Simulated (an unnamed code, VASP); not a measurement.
Sr4NbO: VASP beside the unnamed code

```xyz
6
Lattice="0.0000 4.3103 4.3103 4.3103 0.0000 4.3103 4.3103 4.3103 0.0000" Properties=species:S:1:pos:R:3 pbc="T T T"
Sr    5.3878    3.2327    3.2327
Sr    5.3878    5.3878    5.3878
Sr    3.2327    5.3878    3.2327
Sr    3.2327    3.2327    5.3878
Nb    0.0000    0.0000    0.0000
O     2.1551    2.1551    2.1551
```

Change from the starting cell: species swapped into the ZrZnNi4 type (F-43m, No. 216).

Alike in both runs: task relaxation of cell and atoms; functional PBE; k mesh 4 × 4 × 4; occupations gaussian, width 0.1 eV; collinear spin.

|  | VASP | unnamed code |
| --- | --- | --- |
| version | VASP 6.6.1 | unnamed code |
| potentials or method | VASP PAW PBE potentials, release 64 (Sr_sv, Nb_sv, O), cutoff 600 eV | scalar-relativistic, plane waves, PAW |
| valence electrons in the cell | 59 | 59 |

```tsv
	VASP	unnamed code	unnamed code less VASP
gap on the k mesh at the Fermi level, each at its own relaxed structure (eV)	none	none	-
net moment per atom (μB)	0.72	0.72	-0.001
size of the moment on the site where the two differ most (μB)	2.38	3.29	+0.919
relaxed volume (Å³/atom)	39.41	38.77	-0.644
relaxed cell length with the largest relative difference (Å)	6.941	6.903	-0.0380
```

Site moments also hang on the region over which each program counts them. A gap of «none» marks a metal or a gap that the smearing closes. The unnamed code's warnings: no starting moments.

Noted on VASP's run: the volume moved by over 15 %.

Cost of the runs:

|  | VASP | unnamed code |
| --- | --- | --- |
| wall time | not given | 38 s |
| run on | 1 core | 1 thread |
| processor | Intel Xeon 6975P-C (Granite Rapids) | AMD EPYC 9R45 (Zen 5) |
| launch command | `mpirun -np 1 vasp_std > vasp.out` | `dft run input.yaml --threads 1 --pin off --max-ram 2560MiB --backend cpu --events-out ev --progress --plain --runs-dir out` |

Each run was timed once on a host shared with other jobs, which can slow it. The unnamed code's time covers its whole relaxation, of 8 steps. The unnamed code was a development build. These times show the scale of the cost.
